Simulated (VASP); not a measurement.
# WC in VASP: a series of runs

The runs below take WC through single point, with LDA.

Program: VASP 6.6.1. These are calculated values, not measurements. Logs are shortened: lines on timing, memory, paths and dates and some standing lists are left out, and cuts for length are marked.

## (1) The cell of the first run

The cell holds a slab with vacuum, 16 atoms: a = 5.813 Å, b = 5.673 Å, c = 16.195 Å, α = 90.00°, β = 90.00°, γ = 90.00°.

## (2) Single point, LDA

File INCAR:

```
  PREC = Accurate
  ENCUT = 520
  EDIFF = 1E-7
  ISMEAR = -1
  SIGMA = 0.05
  LREAL = Auto
  LASPH = True
  NELM = 100
  ALGO = Normal
  ISIF = 2
  LWAVE = False
  LCHARG = True
  LELF = True
  LVHAR = True
  NBANDS = 86
```

File KPOINTS:

```
Automatic mesh
0
Gamma
  3 3 1
```

File POSCAR:

```
WC
1.0
    5.8130000000      0.0000000000      0.0000000000
    0.0000000000      5.6732000000      0.0000000000
    0.0000000000      0.0000000000     16.1951710000
W C
8 8
Direct
    0.0000000000      0.0000000000      0.0617468009
    0.2434199209      0.0001938941      0.2222082126
    0.0000000000      0.5000000000      0.0617468009
    0.2471013246      0.4971620955      0.2156939251
    0.5000000000      0.0000000000      0.0617468009
    0.7503526578     -0.0073679757      0.2161199780
    0.5000000000      0.5000000000      0.0617468009
    0.7590916910      0.4787774096      0.2051969689
    0.4657491829      0.2176725657      0.1666299170
    0.0176156890      0.2540541493      0.2599231586
    0.5047995871      0.7109744060      0.1546695617
    0.2682435919      0.7914580836      0.3310616479
    0.9959745398      0.2388599027      0.1477539200
    0.6850335455      0.2478495382      0.3207005347
    1.0090486840      0.7350525277      0.1625361041
    0.5642009290      0.7755235141      0.2666103371
```

Potentials or basis: VASP PAW LDA potentials, release 64 (W_sv, C).

The run is started by

```
$ cat potpaw_LDA.64/W_sv/POTCAR potpaw_LDA.64/C/POTCAR > POTCAR
$ mpirun -np 1 vasp_std > vasp.out
```

OUTCAR:

```text
PREC = Accurate
   ENCUT = 520
   EDIFF = 1E-7
   ISMEAR = -1
   LREAL = Auto
   LASPH = True
   NELM = 100
   ISIF = 2

 ion  position               nearest neighbor table
   1  0.000  0.000  0.062-  13 1.94  15 2.22   3 2.84   3 2.84   6 2.89   5 2.91   5 2.91   2 2.96

   2  0.243  0.000  0.222-   9 2.00  10 2.04  12 2.13  15 2.25  13 2.31  16 2.37  11 2.49   4 2.82
                             4 2.86   6 2.87   6 2.95   1 2.96   5 3.00
   3  0.000  0.500  0.062-  13 2.03  15 2.11   8 2.72   1 2.84   1 2.84   4 2.88   7 2.91   7 2.91
[... 9 lines left out ...]
   8  0.759  0.479  0.205-  11 2.14  13 2.15  10 2.16  15 2.17  16 2.26  14 2.32   9 2.34   3 2.72
                             6 2.76   7 2.77   4 2.84   6 2.92   4 2.98
   9  0.466  0.218  0.167-   2 2.00   5 2.11   4 2.18   6 2.24   7 2.34   8 2.34
  10  0.018  0.254  0.260-  13 1.82   2 2.04   4 2.05   8 2.16   6 2.26
  11  0.505  0.711  0.155-  16 1.88   7 1.92   8 2.14   4 2.17   5 2.23   6 2.36   2 2.49
  12  0.268  0.791  0.331-  16 2.01   2 2.13   4 2.51
  13  0.996  0.239  0.148-  10 1.82   1 1.94   3 2.03   8 2.15   6 2.28   2 2.31   4 2.34
  14  0.685  0.248  0.321-   6 2.26   8 2.32
  15  0.009  0.735  0.163-   3 2.11   4 2.12   8 2.17   1 2.22   2 2.25   6 2.27
  16  0.564  0.776  0.267-   6 1.83  11 1.88  12 2.01   8 2.26   2 2.37   4 2.56

  LATTYP: Found a simple orthorhombic cell.
 ALAT       =     5.6732000000
 B/A-ratio  =     1.0246421773
 C/A-ratio  =     2.8546800747

  Lattice vectors:

 A1 = (   0.0000000000,  -5.6732000000,   0.0000000000)
 A2 = (   5.8130000000,   0.0000000000,   0.0000000000)
 A3 = (   0.0000000000,   0.0000000000,  16.1951710000)

Analysis of symmetry for initial positions (statically):
=====================================================================
 Subroutine PRICEL returns:
 Original cell was already a primitive cell.

 Routine SETGRP: Setting up the symmetry group for a
 simple orthorhombic supercell.

 Subroutine GETGRP returns: Found  1 space group operations
 (whereof  1 operations were pure point group operations)
 out of a pool of  8 trial point group operations.

The static configuration has the point symmetry C_1 .

Analysis of symmetry for dynamics (positions and initial velocities):
=====================================================================
 Subroutine PRICEL returns:
 Original cell was already a primitive cell.

 Routine SETGRP: Setting up the symmetry group for a
 simple orthorhombic supercell.

 Subroutine GETGRP returns: Found  1 space group operations
 (whereof  1 operations were pure point group operations)
 out of a pool of  8 trial point group operations.

The dynamic configuration has the point symmetry C_1 .

[... 114 lines left out ...]
   POTIM  = 0.5000    time-step for ionic-motion
   TEBEG  =    0.0;   TEEND  =   0.0 temperature during run
   PSTRESS=    0.0 pullay stress
   NELECT =     144.0000    total number of electrons
   NUPDOWN=      -1.0000    fix difference up-down
   EMIN   =  10.00;   EMAX   =-10.00  energy-range for DOS
   EFERMI =   0.00;   METHOD = LEGACY
   ISMEAR =    -1;   SIGMA  =   0.05  broadening in eV -4-tet -1-fermi 0-gaus
   EFERMI_NEDOS =   21; number of points for ismear=-14 and -15
   IALGO  =     38    algorithm
   IMIX   =      4    mixing-type and parameters
     AMIX     =   0.40;   BMIX     =  1.00
     AMIX_MAG =   1.60;   BMIX_MAG =  1.00
  volume/ion in A,a.u.               =      33.38       225.26
  Fermi-wavevector in a.u.,A,eV,Ry     =   1.057607  1.998588 15.218561  1.118533
  Thomas-Fermi vector in A             =   2.192886
   LORBIT       =      0    0 simple, 1 ext, 2 COOP (PROOUT), +10 PAW based schemes
   GGA     = CA    functional components
   LHFCALC =     F    Hartree Fock is set to
   AEXX    =    0.0000 exact exchange contribution
   IVDW    =     0    specifies the selected vdW correction
   LEPSILON=     F    determine dielectric tensor
   LRPA    =     F    only Hartree local field effects (RPA)
 non-spin polarized calculation
  energy-cutoff  :      520.00
  volume of cell :      534.09
 maximum number of plane-waves:     14410
 NGX is ok and might be reduce to    48

 number of electron     144.0000002 magnetization

 Free energy of the ion-electron system (eV)
  ---------------------------------------------------
  ext. energy  EPLUGINS =         0.00000000
  ---------------------------------------------------
  free energy    TOTEN  =      -167.34757974 eV

  energy without entropy =     -167.25935809  energy(sigma->0) =     -167.30346892

 E-fermi :  -0.2802     XC(G=0):  -5.8371

 val. band max:       -0.3480614211   @ k =   0.3333   0.0000   0.0000
 cond. band min:      -0.2621485309   @ k =   0.0000   0.0000   0.0000
 fundamental gap:      0.0859128902
 Fermi energy:        -0.2802051648

 k-point     1 :       0.0000    0.0000    0.0000
  band No.  band energies     occupation
      1     -74.4335      2.00000
      2     -74.2791      2.00000
      3     -74.2565      2.00000
      4     -74.2280      2.00000
      5     -74.2162      2.00000
      6     -74.1949      2.00000
[... 424 lines left out ...]
     83       1.3382      0.00000
     84       1.6299      0.00000
 [bands above 84 left out]

------------------------ aborting loop because EDIFF is reached ----------------------------------------

  FORCE on cell =-STRESS in cart. coord.  units (eV):
  Direction    XX          YY          ZZ          XY          YZ          ZX
  --------------------------------------------------------------------------------------
  -------------------------------------------------------------------------------------
  Total      -20.8578741     -8.8502811    -15.3163764      3.7742561     -3.1360133     -3.4877395
  in kB      -62.5700740    -26.5493379    -45.9465237     11.3221262     -9.4075064    -10.4626253
  external PRESSURE =     -45.0219785 kB  Pullay stress =       0.0000000 kB

 VOLUME and BASIS-vectors are now :
 -----------------------------------------------------------------------------
  energy-cutoff  :      520.00
  volume of cell :      534.09
      direct lattice vectors                 reciprocal lattice vectors
     5.813000000  0.000000000  0.000000000     0.172028213  0.000000000  0.000000000
     0.000000000  5.673200000  0.000000000     0.000000000  0.176267362  0.000000000
     0.000000000  0.000000000 16.195171000     0.000000000  0.000000000  0.061746801

 POSITION                                       TOTAL-FORCE (eV/Angst)
 -----------------------------------------------------------------------------------
      0.00000      0.00000      1.00000         0.133628     -1.379982      0.055588
      1.41500      0.00110      3.59870        -0.136037     -2.715324      0.801411
      0.00000      2.83660      1.00000         0.596745      0.223114     -0.294648
      1.43640      2.82050      3.49320         1.351750      1.284244      0.640493
      2.90650      0.00000      1.00000        -0.108760     -0.884015      1.145175
      4.36180      5.63140      3.50010         1.370818      2.802883     -1.669433
[... 8 lines left out ...]
      0.05260      4.17010      2.63230         0.137651      0.917053     -0.222595
      3.27970      4.39970      4.31780        -6.006458     -3.802692      2.276877
 -----------------------------------------------------------------------------------
    total drift:                                0.002997     -0.015558     -0.009304

  FREE ENERGIE OF THE ION-ELECTRON SYSTEM (eV)
  ---------------------------------------------------
  free  energy   TOTEN  =      -167.3475797383 eV

  energy  without entropy=     -167.2593580928  energy(sigma->0) =     -167.30346892
```

OSZICAR:

```text
N       E                     dE             d eps       ncg     rms          rms(c)
DAV:   1     0.162228798970E+04    0.16223E+04   -0.83592E+04  1028   0.155E+03
DAV:   2    -0.808424679349E+02   -0.17031E+04   -0.16661E+04   994   0.457E+02
DAV:   3    -0.184666914531E+03   -0.10382E+03   -0.10027E+03  1034   0.109E+02
DAV:   4    -0.190640814038E+03   -0.59739E+01   -0.58098E+01  1128   0.232E+01
[... 23 lines left out ...]
DAV:  28    -0.167347573844E+03   -0.74886E-05   -0.26284E-07   608   0.152E-03    0.515E-04
DAV:  29    -0.167347578047E+03   -0.42022E-05   -0.22393E-07   624   0.892E-04    0.468E-04
DAV:  30    -0.167347579117E+03   -0.10701E-05   -0.47528E-08   576   0.603E-04    0.222E-04
DAV:  31    -0.167347579645E+03   -0.52826E-06   -0.63572E-08   568   0.545E-04    0.199E-04
DAV:  32    -0.167347579738E+03   -0.93409E-07   -0.10449E-08   520   0.330E-04
   1 F= -.16734758E+03 E0= -.16730347E+03  d E =-.882216E-01
```

stdout:

```text
POSCAR found type information on POSCAR W C
 POSCAR found :  2 types and      16 ions
 scaLAPACK will be used
 LDA part: xc-table for (Slater(with rela. corr.)+CA(PZ))
 , standard interpolation
 POSCAR, INCAR and KPOINTS ok, starting setup
 FFT: planning ... GRIDC
 FFT: planning ... GRID_SOFT
 FFT: planning ... GRID
 WAVECAR not read
 entering main loop
```

Wall time 15 min (1 thread of Oxide Virtual Turin-like, shared host); peak memory 0.43 GiB.

Results:

| Item | Value |
| --- | --- |
| Free energy | -167.3476 eV |
| Largest force | 7.465 eV/Å |
| Band gap on the k mesh | 0.01 eV (least direct gap 0.13 eV) |

Forces in eV/Å, atoms in the order of the input:
```
W    0.134 -1.380  0.056
W   -0.136 -2.715  0.801
W    0.597  0.223 -0.295
W    1.352  1.284  0.640
W   -0.109 -0.884  1.145
W    1.371  2.803 -1.669
W   -0.091 -1.664 -0.526
W   -1.840  0.184  3.323
C    2.473  1.547 -1.221
C   -1.775 -0.919  0.471
C   -0.009  3.830  1.286
C    1.759 -0.596 -4.220
C    0.391  1.202  1.711
C    1.752 -0.029 -3.558
C    0.138  0.917 -0.223
C   -6.006 -3.803  2.277
```

Levels at points of the mesh, in eV from the valence-band top:
```tsv
k point	band 68	band 69	band 70	band 71	band 72	band 73	band 74	band 75	band 76	band 77
(0.00, 0.00, 0.00)	-0.60	-0.39	-0.29	-0.12	0.00	0.18	0.34	0.58	1.28	1.38
```

Caveat: the smearing spreads over this small gap; there is no dipole correction, which matters where the two faces differ; spin-orbit coupling is left out, which moves the levels of the heavy elements.

## (3) Single point, LDA

File INCAR:

```
PREC = Accurate ; ENCUT = 520
EDIFF = 1E-6 ; ISMEAR = -1
SIGMA = 0.05 ; LREAL = Auto
LASPH = T ; NELM = 80
ALGO = Normal ; ISIF = 2
LWAVE = F ; LCHARG = T
GGA = CA ; LELF = T
LVHAR = T ; NBANDS = 86
```

KPOINTS is that of step 2.

File POSCAR:

```
WC
1.0
    5.8130000000      0.0000000000      0.0000000000
    0.0000000000      5.6732000000      0.0000000000
    0.0000000000      0.0000000000     16.1951710000
W C
8 8
Direct
    0.0000000000      0.0000000000      0.0617468009
    0.2397557199     -0.0209581894      0.2080126230
    0.0000000000      0.5000000000      0.0617468009
    0.2592637192      0.5016040330      0.2085559949
    0.5000000000      0.0000000000      0.0617468009
    0.7378634096     -0.0313932172      0.2009920118
    0.5000000000      0.5000000000      0.0617468009
    0.7287803200      0.5381266305      0.2237210092
    0.4785824875      0.2348938870      0.1490135547
   -0.1023567865      0.2307692308      0.2520627908
    0.4446585240      0.7473383628      0.1584237672
    0.2843110270      0.6923605725      0.3253377195
    0.9864269740      0.2519213142      0.1573555475
    0.5273180802      0.2522562222      0.2526740841
    0.9642697402      0.7508108299      0.1411593616
    0.5157749871      0.6209722908      0.3223244756
```

Potentials or basis: VASP PAW LDA potentials, release 64 (W_sv, C).

The run is started by

```
$ cat potpaw_LDA.64/W_sv/POTCAR potpaw_LDA.64/C/POTCAR > POTCAR
$ mpirun -np 1 vasp_std > vasp.out
```

It took 14 min on 1 thread of Oxide Virtual Turin-like, shared host; peak memory 0.42 GiB.

It converged, with:

| Quantity | Value |
| --- | --- |
| Free energy | -169.2899 eV |
| Largest force | 5.253 eV/Å |
| Band gap on the k mesh | zero (bands 72 and 73 overlap by 0.17 eV) |

Forces in eV/Å, atoms in the order of the input:
```
W   -0.129  1.557 -1.756
W   -1.129  3.527  2.544
W    0.049 -1.582 -0.774
W   -2.625 -3.259  2.438
W   -0.892 -1.080 -1.928
W   -1.296  2.286  0.288
W    0.109  0.164  0.239
W    0.601 -1.407  0.140
C    0.054  0.972  2.595
C    4.163  1.007 -0.298
C    3.284 -0.043 -2.677
C    4.229 -0.664 -1.727
C    0.629 -0.100  0.719
C   -3.392 -2.043 -2.057
C    0.982 -1.516  3.412
C   -4.636  2.183 -1.158
```

Levels at points of the mesh, in eV from the Fermi level:
| k point | band 69 | band 70 | band 71 | band 72 | band 73 | band 74 | band 75 | band 76 |
| --- | --- | --- | --- | --- | --- | --- | --- | --- |
| (0.00, 0.00, 0.00) | -0.41 | -0.21 | -0.09 | 0.00 | 0.25 | 0.39 | 1.06 | 1.17 |

Caveat: the k points lie up to 0.37 Å⁻¹ apart; there is no dipole correction, which matters where the two faces differ; spin-orbit coupling is left out, which moves the levels of the heavy elements.

## (4) Single point, LDA

File INCAR:

```
ALGO = Normal ; EDIFF = 1E-6
ENCUT = 520 ; ISIF = 2
ISMEAR = -1 ; LASPH = True
LCHARG = False ; LREAL = Auto
LWAVE = False ; NBANDS = 86
NELM = 100 ; PREC = Accurate
SIGMA = 0.05
```

File KPOINTS:

```
k-points
0
Gamma
  3 3 1
```

File POSCAR:

```
WC
1.0
    5.8130000000      0.0000000000      0.0000000000
    0.0000000000      5.6732000000      0.0000000000
    0.0000000000      0.0000000000     16.1951710000
W C
8 8
Direct
    0.0000000000      0.0000000000      0.0617468009
    0.2343712369      0.0029436650      0.2012328243
    0.0000000000      0.5000000000      0.0617468009
    0.2262170996      0.5094479306      0.2176883467
    0.5000000000      0.0000000000      0.0617468009
    0.7273352830      0.0081435521      0.2047894400
    0.5000000000      0.5000000000      0.0617468009
    0.7272492689      0.4811393922      0.2356690152
    0.4643385515      0.2606818022      0.1560218166
    0.0248064683      0.2713459776      0.2647394090
    0.4231205918      0.7714517380      0.1366394958
    0.3608635816      0.6760029613      0.3189469256
    1.0199380698      0.2768102658      0.1588312961
    0.4490968519      0.2411513784      0.2557429002
    1.0040942715      0.7652471268      0.1505819235
    0.4961809737      0.8302369033      0.2945260658
```

The run is started by

```
$ cat potpaw_LDA.64/W_sv/POTCAR potpaw_LDA.64/C/POTCAR > POTCAR
$ mpirun -np 1 vasp_std > vasp.out
```

Run time: 14 min. Hardware: 1 thread of Oxide Virtual Turin-like, shared host; peak memory 0.42 GiB.

The run converged. Its results:

* Free energy: -169.0706 eV
* Largest force: 5.151 eV/Å
* Band gap on the k mesh: zero (bands 72 and 73 overlap by 0.16 eV)

Forces in eV/Å, atoms in the order of the input:
```
W   -0.819  1.327 -1.345
W    0.885 -0.328  3.606
W   -0.603  0.608  0.897
W    1.696  1.927 -2.112
W    0.794  2.999 -3.209
W   -0.717 -0.128  2.382
W   -0.071 -0.033  0.730
W    0.094 -0.391 -2.564
C    1.677  0.828  0.107
C   -4.887 -1.606 -0.265
C    1.658 -3.038  2.049
C   -2.276 -1.079  1.324
C   -3.310 -1.885 -0.680
C    3.794  1.037 -0.631
C   -2.491 -1.578  1.451
C    4.576  1.340 -1.741
```

Levels at points of the mesh, in eV from the Fermi level:
| k point | band 68 | band 69 | band 70 | band 71 | band 72 | band 73 | band 74 | band 75 | band 76 | band 77 |
| --- | --- | --- | --- | --- | --- | --- | --- | --- | --- | --- |
| (0.00, 0.00, 0.00) | -0.71 | -0.62 | -0.45 | -0.32 | -0.22 | 0.18 | 0.38 | 0.92 | 1.06 | 1.17 |

Caveat: the k points lie up to 0.37 Å⁻¹ apart; there is no dipole correction, which matters where the two faces differ; spin-orbit coupling is left out, which moves the levels of the heavy elements.

## (5) The runs side by side

| cell | gap on the mesh (eV) | largest force (eV/Å) |
| --- | --- | --- |
| as given, atomic positions A | 0.01 | 7.46 |
| as given, atomic positions B | none | 5.25 |
| as given, atomic positions C | none | 5.15 |

Alike in all rows: task single point; level LDA; potentials or basis VASP PAW LDA potentials, release 64 (W_sv, C); no spin polarisation; k mesh 3 × 3 × 1; cutoff (eV) 520; smearing fermi-dirac 0.05 eV.

Caveats: some runs use coarse meshes; there is no dipole correction, which matters where the two faces differ; spin-orbit coupling is left out, which moves the levels of the heavy elements; the smearing spreads over this small gap (at least some runs).

Total energies depend on the potentials used, so only differences within one code and one set of settings carry meaning.

The gap in the log of VASP goes by the Fermi energy; the results here count the filled bands.